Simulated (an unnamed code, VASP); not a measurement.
## ZrS2: VASP beside the unnamed code

```xyz
9
Lattice="6.2490 0.0000 0.0000 -3.1245 5.4118 0.0000 0.0000 0.0000 24.0400" Properties=species:S:1:pos:R:3 pbc="T T T"
S     2.0830    3.6078   13.7330
S    -1.0306    5.4011   13.7328
S     5.2221    1.8082   13.7328
S     1.0553    1.7965   16.6161
S     4.1671    3.6037   16.6161
S     1.0518    5.4170   16.6161
Zr    0.0084    3.6058   15.1945
Zr    0.0084   -0.0021   15.1723
Zr    3.1329    1.8018   15.1612
```

Alike in both runs: task single point; functional LDA; k mesh 6 × 6 × 1; occupations gaussian, width 0.04 eV; no spin polarisation.

```csv
,VASP,unnamed code
version,VASP 6.6.1,unnamed code
potentials or method,"VASP PAW LDA potentials, release 64 (S, Zr_sv), cutoff 520 eV","scalar-relativistic, plane waves, PAW"
valence electrons in the cell,72,72
```

VASP gave:

| Item | Value |
| --- | --- |
| gap on the k mesh at the Fermi level (eV) | 0.96 |
| least direct gap on the mesh (eV) | 1.51 |
| rms of the force components (eV/Å) | 0.012 |

Q: Which values does the unnamed code return?

A: gap on the k mesh at the Fermi level (eV): 0.97; least direct gap on the mesh (eV): 1.51; rms of the force components (eV/Å): 0.015.

The unnamed code warns that its potentials were made for another functional, while VASP's fit it. LDA's correlation is that of Perdew and Zunger in VASP and of Perdew and Wang (1992) in the unnamed code. The unnamed code's warnings: xc potential rough in thin density.

Cost of the runs:

|  | VASP | unnamed code |
| --- | --- | --- |
| wall time | not given | 11 s |
| run on | 1 core | 4 threads |
| processor | Intel Xeon Platinum 8488C (Sapphire Rapids) | Intel Xeon 6975P-C (Granite Rapids) |
| launch command | `mpirun -np 1 vasp_std > vasp.out` | `dft run input.yaml --threads 4 --pin off --max-ram 11264MiB --backend cpu --events-out ev --progress --plain --runs-dir out` |

Each time is that of a single run on a shared host, so it is rough. A time includes anything else that the run computed. The unnamed code was a development build. These times show the scale of the cost.
